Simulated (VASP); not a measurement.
Input of a VASP 6.6.1 run:

INCAR

```
SYSTEM = Ni
  PREC = Accurate
  ENCUT = 600
  EDIFF = 1E-6
  ISMEAR = -1
  SIGMA = 0.05
  LREAL = .FALSE.
  LASPH = .TRUE.
  NELM = 150
  ALGO = Normal
  ISIF = 3
  LWAVE = .FALSE.
  LCHARG = .FALSE.
  ISPIN = 2
  MAGMOM = 0.8 -0.8
  LORBIT = 11
  LMAXMIX = 4
  GGA = B5
  ALDAX = 1.0
  AGGAX = 1.0
  AGGAC = 1.0
  ALDAC = 0.0
  IBRION = 2
  NSW = 80
  EDIFFG = -0.01
```

File KPOINTS:

```
Automatic mesh
0
G
  14 14 8
  0 0 0
```

File POSCAR:

```
Ni
1.0
    2.4917559660      0.0000000000      0.0000000000
   -1.2458779830      2.1579239666      0.0000000000
    0.0000000000      0.0000000000      4.0690374925
Ni
2
Direct
    0.3333333333      0.6666666667      0.2500000000
    0.6666666667      0.3333333333      0.7500000000
```

Potentials or basis: VASP PAW PBE potentials, release 64 (Ni).

Run with:

```bash
$ cat potpaw_PBE.64/Ni/POTCAR > POTCAR
$ mpirun -np 1 vasp_std > vasp.out
```

Q: Estimate the relaxed cell.

A: a = 2.516 Å, b = 2.516 Å, c = 4.173 Å, α = 90.00°, β = 90.00°, γ = 120.00°.

Q: Predict the space group after relaxing (to 0.1 Å).

A: P6_3/mmc (No. 194).

Q: Estimate the band gap on the k mesh.

A: Zero (filled and empty bands overlap).

The path:
```tsv
step	energy change (eV)	largest force (eV/Å)	pressure (GPa)	volume (Å³)
1	0.0000	0.0000	8.40	21.88
2	-0.0116	0.0000	-5.56	23.74
3	-0.0263	0.0000	-0.18	22.91
4	-0.0263	0.0000	-0.06	22.89
5	-0.0269	0.0000	0.02	22.88
6	-0.0271	0.0000	0.10	22.87
```

Caveat: the PAW data sets were made with another functional, which shifts forces and pressure a little.

The BLYP cell relaxation behind this (2 atoms in its input) needed 10 min of wall time on one MPI rank of Intel Xeon 8259CL. The host was shared with other jobs.
